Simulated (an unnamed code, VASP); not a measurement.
NaCaI3: VASP beside the unnamed code

File POSCAR:

```
NaCaI3
1.0
    6.0008443298      0.0000000000      0.0000000000
    0.0000000000      6.0008443298      0.0000000000
    0.0000000000      0.0000000000      6.0008443298
Na Ca I
1 1 3
Direct
    0.0000000000      0.0000000000      0.0000000000
    0.5000000000      0.5000000000      0.5000000000
    0.5000000000      0.5000000000      0.0000000000
    0.5000000000      0.0000000000      0.5000000000
    0.0000000000      0.5000000000      0.5000000000
```

File INCAR.step1:

```
  PREC = Accurate
  ENCUT = 520
  ISMEAR = 0
  SIGMA = 0.01
  LREAL = F
  LASPH = T
  NELM = 60
  NBANDS = 27
  GGA = PE
  ALGO = Normal
  EDIFF = 1E-4
  LWAVE = T
  LCHARG = F
```

INCAR.step2

```
  PREC = Accurate
  ENCUT = 520
  EDIFF = 1E-6
  ISMEAR = 0
  SIGMA = 0.01
  LREAL = F
  LASPH = T
  NELM = 60
  ALGO = Normal
  ISIF = 2
  LWAVE = F
  LCHARG = T
  METAGGA = R2SCAN
  LMIXTAU = T
  LELF = T
  LVHAR = T
  NBANDS = 27
  ISTART = 1
```

The input KPOINTS:

```
regular mesh
0
Gamma
  4 4 4
```

Input for the unnamed code:

```yaml
crystal:
  lattice:
    - [6.0008443298, 0.0, 0.0]
    - [0.0, 6.0008443298, 0.0]
    - [0.0, 0.0, 6.0008443298]
  atoms:
    - { symbol: Na, position: [0.0, 0.0, 0.0] }
    - { symbol: Ca, position: [0.5, 0.5, 0.5] }
    - { symbol: I, position: [0.5, 0.5, 0.0] }
    - { symbol: I, position: [0.5, 0.0, 0.5] }
    - { symbol: I, position: [0.0, 0.5, 0.5] }
kpoints:
  mp_grid: { grid: [4, 4, 4] }
hamiltonian:
  xc: r2scan
scf:
  occupations: { method: fixed }
  n_extra_bands: 5
output:
  forces: true
  stress: true
  eigenvalues: true
```

Alike in both runs: task single point; functional r2SCAN; k mesh 4 × 4 × 4; no spin polarisation.

```csv
,VASP,unnamed code
version,VASP 6.6.1,unnamed code
potentials or method,"VASP PAW PBE potentials, release 64 (Na_pv, Ca_sv, I)","plane waves, PAW"
plane-wave cutoff (eV),520,500
occupations,"gaussian, width 0.01 eV",fixed
valence electrons in the cell,38,70
```

|  | VASP | unnamed code | unnamed code less VASP |
| --- | --- | --- | --- |
| gap on the k mesh at the Fermi level (eV) | 3.04 | 3.04 | +0.001 |
| pressure (GPa) | 1.2 | 1.2 | -0.05 |

VASP's potentials were made for PBE, not for r2SCAN. VASP's potentials hold 38 valence electrons a cell and the unnamed code's 70, so a difference there can come from the potentials and not from the codes.

Spin-orbit coupling is off throughout.

Run times:

|  | VASP | unnamed code |
| --- | --- | --- |
| wall time | not given | 5.4 s |
| run on | 1 core | 2 threads |
| processor | Intel Xeon 6975P-C (Granite Rapids) | Arm Neoverse V2 |
| launch command | `mpirun -np 1 vasp_std > vasp.out` | `dft run input.yaml --threads 2 --pin off --max-ram 3686MiB --backend cpu --events-out ev --progress --plain --runs-dir out` |

Each time is that of a single run on a shared host, so it is rough. A run may also have computed things that aren't shown. The unnamed code was a development build.
